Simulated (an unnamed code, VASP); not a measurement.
Two plane-wave programs on Al3Co2Ni

```
Al Co Ni
1.0
     4.06317    0.00000    0.00000
    -2.03159    3.51881    0.00000
     0.00000    0.00000    4.97163
Al Co Ni
3 2 1
Direct
  0.00000 0.00000 0.00000
  0.66667 0.33333 0.32958
  0.33333 0.66667 0.67042
  0.66667 0.33333 0.83250
  0.33333 0.66667 0.16750
  0.00000 0.00000 0.50000
```

Alike in both runs: functional PBE; k mesh 12 × 12 × 8; occupations gaussian, width 0.1 eV; collinear spin.

The unnamed code relaxed the structure, and its values are those at the end. VASP's run is a single point on that final structure, the one shown.

|  | VASP | unnamed code |
| --- | --- | --- |
| version | VASP 6.6.1 | unnamed code |
| potentials or method | VASP PAW PBE potentials, release 64 (Al, Co, Ni) | scalar-relativistic, plane waves, PAW |
| plane-wave cutoff (eV) | 520 | 420 |
| valence electrons in the cell | 37 | 61 |

The unnamed code gave:

* gap on the k mesh at the Fermi level (eV): none
* pressure (GPa): 0.0
* net moment per atom (μB): 0.21
* size of the moment on the site where the two differ most (μB): 0.24

Problem. What did VASP give for the same quantities?

Solution. gap on the k mesh at the Fermi level (eV): none; pressure (GPa): -0.1; net moment per atom (μB): 0.20; size of the moment on the site where the two differ most (μB): 0.22.

Site moments also hang on the region over which each program counts them. A gap of «none» marks a metal or a gap that the smearing closes. The functional is the same, so the differences come from potentials, cutoffs and numerics. VASP's potentials hold 37 valence electrons a cell and the unnamed code's 61, so a difference there can come from the potentials and not from the codes.

Time and hardware:

- unnamed code: 11 s of wall time on 4 threads of an AMD EPYC 9R45 (Zen 5), started by `dft run input.yaml --threads 4 --pin off --max-ram 8192MiB --backend cpu --events-out ev --progress --plain --runs-dir out`.

Each run was timed once on a shared host, so it is rough. The unnamed code's time covers its whole relaxation, of 2 steps. The unnamed code was a development build. These times show the scale of the cost.
